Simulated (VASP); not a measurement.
# Si29Sn3 (P1) in VASP: single point with PBEsol

Aim: the single point of Si29Sn3 with PBEsol.

Everything below comes from runs of VASP 6.6.1. Logs are shortened: lines on timing, memory, paths and dates and some standing lists are left out, and cuts for length are marked.

## 1. The cell of the first run

The typed cell holds 128 atoms: a = 15.648 Å, b = 15.648 Å, c = 15.648 Å, α = 60.00°, β = 60.00°, γ = 60.00°.

## 2. Single point, PBEsol

INCAR reads:

```
SYSTEM = Si29Sn3
PREC     = Accurate       ! precision mode
ENCUT    = 500            ! plane-wave cutoff, eV
EDIFF    = 1E-6           ! SCF threshold, eV
ISMEAR   = -1             ! smearing method
SIGMA    = 0.05           ! smearing width, eV
LREAL    = Auto         
LASPH    = .True.         ! aspherical terms in the spheres
NELM     = 120            ! most SCF steps
ALGO     = Normal         ! electronic algorithm
ISIF     = 2              ! what is computed and relaxed
LWAVE    = .False.        ! write WAVECAR
LCHARG   = .True.         ! write CHGCAR
GGA      = PS             ! functional
LELF     = .True.         ! ELF
LVHAR    = .True.       
NBANDS   = 386            ! bands
GGA_COMPAT= .False.      
ISYM     = -1           
KPAR     = 1
```

KPOINTS reads:

```
explicit points
1
Reciprocal
  0.50000000   0.50000000   0.50000000 1
```

POSCAR reads:

```
Si29Sn3
1.0
    0.0000000000     11.0646231382     11.0646231382
   11.0646231382      0.0000000000     11.0646231382
   11.0646231382     11.0646231382      0.0000000000
Si Sn
116 12
Direct
    0.9934650000      0.9935490000      0.9974380000
    0.5027410000      0.9975860000      0.9997240000
    0.9979980000      0.5144070000      0.9928390000
    0.9973080000      0.0005730000      0.5029300000
    0.2624560000      0.2462360000      0.2454350000
    0.4961550000      0.5102390000      0.9993360000
[... 120 lines left out ...]
    0.0631260000      0.3112150000      0.3138920000
    0.0609140000      0.3145410000      0.8084100000
```

Potentials or basis: VASP PAW PBE potentials, release 64 (Si, Sn_d).

Launch:

```bash
> cat potpaw_PBE.64/Si/POTCAR potpaw_PBE.64/Sn_d/POTCAR > POTCAR
> mpirun -np 4 vasp_std > vasp.out
```

OUTCAR:

```text
SYSTEM = Si29Sn3
   PREC = Accurate
   ENCUT = 500
   EDIFF = 1E-6
   ISMEAR = -1
   LREAL = Auto
   LASPH = .True.
   NELM = 120
   ISIF = 2
   GGA = PS
   ISYM = -1

 ion  position               nearest neighbor table
   1  0.993  0.994  0.997- 104 2.33  76 2.34  51 2.35 118 2.55
   2  0.503  0.998  1.000-  16 2.36 103 2.36  79 2.36  55 2.39
   3  0.998  0.514  0.993- 108 2.35  57 2.36  17 2.36 124 2.55
   4  0.997  0.001  0.503-  84 2.36  45 2.37 109 2.38  18 2.39
   5  0.262  0.246  0.245-  74 2.36  46 2.37  19 2.38 127 2.55
   6  0.496  0.510  0.999-  59 2.35  20 2.36 105 2.38 125 2.55
[... 120 lines left out ...]
 127  0.063  0.311  0.314-  90 2.54  66 2.54   5 2.55  34 2.55
 128  0.061  0.315  0.808-  61 2.50  97 2.54  42 2.55  11 2.55

IMPORTANT INFORMATION: All symmetrisations will be switched off!
NOSYMM: (Re-)initialisation of all symmetry stuff for point group C_1.

----------------------------------------------------------------------------------------

                                     Primitive cell

  volume of cell :    2709.1926

  direct lattice vectors                    reciprocal lattice vectors
     0.000000000 11.064623138 11.064623138    -0.045189067  0.045189067  0.045189067
    11.064623138  0.000000000 11.064623138     0.045189067 -0.045189067  0.045189067
    11.064623138 11.064623138  0.000000000     0.045189067  0.045189067 -0.045189067

  length of vectors
    15.647740105 15.647740105 15.647740105     0.078269761  0.078269761  0.078269761

  position of ions in fractional coordinates (direct lattice)
     0.993465000  0.993549000  0.997438000
     0.502741000  0.997586000  0.999724000
     0.997998000  0.514407000  0.992839000
     0.997308000  0.000573000  0.502930000
     0.262456000  0.246236000  0.245435000
     0.496155000  0.510239000  0.999336000
[... 120 lines left out ...]
     0.063126000  0.311215000  0.313892000
     0.060914000  0.314541000  0.808410000

  ion indices of the primitive-cell ions
   primitive index   ion index
                 1           1
                 2           2
                 3           3
                 4           4
                 5           5
                 6           6
[... 120 lines left out ...]
               127         127
               128         128

----------------------------------------------------------------------------------------

 KPOINTS: explicit points

Read explicit list of k-points.

 Found      1 k-points:
   k-points           NKPTS =      1   k-points in BZ     NKDIM =      1   number of bands    NBANDS=    388
   number of dos      NEDOS =    301   number of ions     NIONS =    128
   total plane-waves  NPLWV = ******
   dimension x,y,z NGX =   120 NGY =  120 NGZ =  120
   dimension x,y,z NGXF=   240 NGYF=  240 NGZF=  240
   ions per type =             116  12
   NGX,Y,Z   is equivalent  to a cutoff of  12.75, 12.75, 12.75 a.u.
   NGXF,Y,Z  is equivalent  to a cutoff of  25.50, 25.50, 25.50 a.u.
 SYSTEM =  Si29Sn3
   PREC   = accura    normal or accurate (medium, high low for compatibility)
   ISTART =      0    job   : 0-new  1-cont  2-samecut
   ICHARG =      2    charge: 1-file 2-atom 10-const
   ISPIN  =      1    spin polarized calculation?
   LNONCOLLINEAR =      F non collinear calculations
   LSORBIT =      F    spin-orbit coupling
   LASPH  =      T    aspherical Exc in radial PAW
   ENCUT  =  500.0 eV  36.75 Ry    6.06 a.u.  28.53 28.53 28.53*2*pi/ulx,y,z
   NELM   =    120;   NELMIN=  2; NELMDL= -5     # of ELM steps
   EDIFF  = 0.1E-05   stopping-criterion for ELM
   LREAL  =      T    real-space projection
   EDIFFG = 0.1E-04   stopping-criterion for IOM
   NSW    =      0    number of steps for IOM
   IBRION =     -1    ionic relax: 0-MD 1-quasi-New 2-CG
   NFREE  =      0    steps in history (QN), initial steepest desc. (CG)
   ISIF   =      2    stress and relaxation
   ISYM   =     -1    0-nonsym 1-usesym 2-fastsym
   POTIM  = 0.5000    time-step for ionic-motion
   TEBEG  =    0.0;   TEEND  =   0.0 temperature during run
   PSTRESS=    0.0 pullay stress
   NELECT =     632.0000    total number of electrons
   NUPDOWN=      -1.0000    fix difference up-down
   EMIN   =  10.00;   EMAX   =-10.00  energy-range for DOS
   EFERMI =   0.00;   METHOD = LEGACY
   ISMEAR =    -1;   SIGMA  =   0.05  broadening in eV -4-tet -1-fermi 0-gaus
   EFERMI_NEDOS =   21; number of points for ismear=-14 and -15
   IALGO  =     38    algorithm
   IMIX   =      4    mixing-type and parameters
     AMIX     =   0.40;   BMIX     =  1.00
     AMIX_MAG =   1.60;   BMIX_MAG =  1.00
  volume/ion in A,a.u.               =      21.17       142.83
  Fermi-wavevector in a.u.,A,eV,Ry     =   1.007783  1.904435 13.818451  1.015628
  Thomas-Fermi vector in A             =   2.140610
   LORBIT       =      0    0 simple, 1 ext, 2 COOP (PROOUT), +10 PAW based schemes
   GGA     = PS    functional components
   LHFCALC =     F    Hartree Fock is set to
   AEXX    =    0.0000 exact exchange contribution
   IVDW    =     0    specifies the selected vdW correction
   LEPSILON=     F    determine dielectric tensor
   LRPA    =     F    only Hartree local field effects (RPA)
 non-spin polarized calculation
  energy-cutoff  :      500.00
  volume of cell :     2709.19
 maximum number of plane-waves:     68728
 NGX is ok and might be reduce to   120

 number of electron     632.0000005 magnetization

 Free energy of the ion-electron system (eV)
  ---------------------------------------------------
  ext. energy  EPLUGINS =         0.00000000
  ---------------------------------------------------
  free energy    TOTEN  =      -711.50112309 eV

  energy without entropy =     -711.50045785  energy(sigma->0) =     -711.50079047

 E-fermi :   6.0768     XC(G=0):  -9.5398

 val. band max:        5.6317384482   @ k =   0.5000   0.5000   0.5000
 cond. band min:       6.5274144685   @ k =   0.5000   0.5000   0.5000
 fundamental gap:      0.8956760203
 Fermi energy:         6.0767697739

 k-point     1 :       0.5000    0.5000    0.5000
  band No.  band energies     occupation
      1     -15.1598      2.00000
      2     -15.1577      2.00000
      3     -15.1535      2.00000
      4     -15.1460      2.00000
      5     -15.1446      2.00000
      6     -15.1444      2.00000
[... 320 lines left out ...]
    327       7.0626      0.00000
    328       7.0839      0.00000
 [bands above 328 left out]

------------------------ aborting loop because EDIFF is reached ----------------------------------------

  FORCE on cell =-STRESS in cart. coord.  units (eV):
  Direction    XX          YY          ZZ          XY          YZ          ZX
  --------------------------------------------------------------------------------------
  -------------------------------------------------------------------------------------
  Total        0.6473425      1.3304802      1.7243136    -17.7231894    -17.2757575    -17.4738068
  in kB        0.3828290      0.7868268      1.0197342    -10.4812381    -10.2166333    -10.3337568
  external PRESSURE =       0.7297966 kB  Pullay stress =       0.0000000 kB

 VOLUME and BASIS-vectors are now :
 -----------------------------------------------------------------------------
  energy-cutoff  :      500.00
  volume of cell :     2709.19
      direct lattice vectors                 reciprocal lattice vectors
     0.000000000 11.064623138 11.064623138    -0.045189067  0.045189067  0.045189067
    11.064623138  0.000000000 11.064623138     0.045189067 -0.045189067  0.045189067
    11.064623138 11.064623138  0.000000000     0.045189067  0.045189067 -0.045189067

 POSITION                                       TOTAL-FORCE (eV/Angst)
 -----------------------------------------------------------------------------------
     22.02952     22.02859     21.98556         0.000045     -0.001616      0.003572
     22.09948     16.62421     16.60055        -0.005888     -0.008226      0.010347
     16.67711     22.02786     16.73419         0.016943     -0.002379      0.012341
      5.57107     16.59957     11.04118        -0.005325     -0.004610     -0.007123
      5.44015      5.61962      5.62849        -0.008284      0.007143      0.012186
     16.70288     16.54704     11.13537         0.003892     -0.014621      0.004662
[... 120 lines left out ...]
      6.91657      4.17156      4.14194         0.010558      0.015670      0.003019
     12.42503      9.61874      4.15427         0.017024      0.004114      0.005032
 -----------------------------------------------------------------------------------
    total drift:                                0.016261      0.000906      0.005959

  FREE ENERGIE OF THE ION-ELECTRON SYSTEM (eV)
  ---------------------------------------------------
  free  energy   TOTEN  =      -711.5011230875 eV

  energy  without entropy=     -711.5004578463  energy(sigma->0) =     -711.50079047
```

Wall time 20 min (4 MPI ranks of AMD EPYC 7R13 (Zen 3), shared host); peak memory 1.1 GiB.

Results:

| Property | Result |
| --- | --- |
| Free energy | -711.5011 eV |
| Pressure | 0.1 GPa |
| Largest force | 0.039 eV/Å |
| Band gap on the k mesh | 0.90 eV |

Forces in eV/Å, atoms in the order of the input:
```
Si   0.000 -0.002  0.004
Si  -0.006 -0.008  0.010
Si   0.017 -0.002  0.012
Si  -0.005 -0.005 -0.007
Si  -0.008  0.007  0.012
Si   0.004 -0.015  0.005
Si   0.004 -0.013  0.008
Si   0.002 -0.004  0.001
Si   0.001  0.006  0.010
Si  -0.010  0.008 -0.002
Si  -0.015 -0.002  0.005
Si  -0.012 -0.013 -0.014
Si  -0.003  0.006 -0.011
Si  -0.010 -0.005 -0.002
Si   0.002  0.005  0.012
Si  -0.001  0.010  0.005
Si  -0.008  0.000  0.002
Si  -0.006 -0.004  0.000
Si   0.005  0.000 -0.007
Si  -0.005  0.006 -0.011
Si  -0.013  0.012 -0.008
Si   0.005 -0.010  0.008
Si  -0.005  0.013 -0.002
Si   0.004 -0.005 -0.003
Si  -0.001 -0.008  0.000
Si   0.013  0.012  0.013
Si   0.006  0.011  0.001
Si   0.015 -0.022  0.009
Si  -0.007 -0.003 -0.001
Si   0.002  0.006 -0.006
Si   0.018 -0.004 -0.009
Si   0.000 -0.008  0.009
Si  -0.007  0.011  0.001
Si  -0.002  0.000  0.007
Si  -0.004  0.013 -0.008
Si  -0.001  0.000 -0.003
Si  -0.005 -0.004  0.010
Si   0.003 -0.009 -0.005
Si  -0.002  0.001  0.010
Si  -0.005  0.010 -0.002
Si  -0.009  0.013 -0.002
Si  -0.007 -0.003 -0.012
Si   0.005  0.009 -0.003
Si  -0.004  0.013  0.004
Si   0.010  0.005 -0.007
Si   0.012  0.000 -0.003
Si   0.008 -0.009  0.000
Si   0.013 -0.024 -0.018
Si  -0.001  0.009  0.005
Si   0.010 -0.001 -0.011
Si   0.000 -0.009 -0.002
Si   0.009 -0.008  0.000
Si   0.002 -0.008 -0.007
Si  -0.011 -0.024  0.013
Si  -0.006  0.002  0.004
Si   0.012 -0.006 -0.009
Si   0.013  0.000  0.001
Si   0.019  0.008 -0.006
Si   0.007 -0.002  0.004
Si   0.019 -0.012  0.004
Si  -0.023  0.019  0.025
Si   0.018 -0.004  0.008
Si   0.010  0.005 -0.006
Si   0.008  0.004  0.008
Si   0.003  0.002 -0.007
Si  -0.008 -0.011  0.011
Si   0.008 -0.004  0.007
Si  -0.003 -0.004  0.005
Si   0.009 -0.003 -0.001
Si   0.000 -0.006  0.005
Si   0.008 -0.001  0.005
Si   0.000  0.010 -0.014
Si   0.011  0.006  0.005
Si  -0.006 -0.005 -0.001
Si  -0.003  0.001 -0.003
Si   0.008  0.002  0.001
Si   0.009 -0.007 -0.006
Si   0.014  0.009 -0.010
Si   0.001 -0.003  0.004
Si   0.013  0.008  0.011
Si  -0.005  0.000  0.003
Si   0.021  0.001  0.006
Si   0.001  0.005 -0.008
Si   0.003  0.000 -0.002
Si  -0.012  0.000 -0.008
Si  -0.010  0.008  0.017
Si   0.001 -0.003  0.004
Si   0.000 -0.006 -0.014
Si  -0.004  0.007 -0.006
Si  -0.022 -0.011  0.004
Si   0.003  0.009  0.002
Si  -0.002 -0.009  0.003
Si   0.007  0.011 -0.007
Si   0.000  0.002 -0.002
Si  -0.016  0.011  0.004
Si  -0.002  0.005  0.000
Si  -0.016 -0.013 -0.010
Si  -0.005 -0.020  0.009
Si  -0.004  0.002  0.000
Si  -0.006  0.010  0.005
Si   0.002 -0.001 -0.011
Si  -0.003 -0.016 -0.006
Si   0.003  0.012  0.006
Si   0.013 -0.004 -0.004
Si  -0.006  0.006 -0.006
Si   0.002  0.008 -0.003
Si   0.001 -0.010 -0.003
Si   0.001 -0.005 -0.007
Si  -0.004  0.007 -0.008
Si  -0.002  0.009  0.003
Si  -0.012  0.001  0.007
Si  -0.008 -0.005  0.002
Si   0.006  0.002  0.000
Si   0.003 -0.005 -0.001
Si   0.001  0.000 -0.006
Si   0.006  0.022  0.023
Sn  -0.019  0.017 -0.016
Sn  -0.007  0.001  0.009
Sn   0.000  0.003  0.007
Sn  -0.003 -0.015 -0.012
Sn  -0.017 -0.003 -0.011
Sn   0.019 -0.008 -0.003
Sn  -0.005 -0.005  0.003
Sn  -0.027  0.016 -0.010
Sn  -0.015 -0.019  0.000
Sn  -0.025  0.009 -0.016
Sn   0.011  0.016  0.003
Sn   0.017  0.004  0.005
```

Stress tensor (GPa, compression positive):
```
 0.04 -1.05 -1.03
-1.05  0.08 -1.02
-1.03 -1.02  0.10
```

Caveat: the PAW data sets were made with another functional, which shifts forces and pressure a little; spin-orbit coupling is left out, which moves the levels of the heavy elements; a shifted mesh leaves out Γ, where band edges can lie.
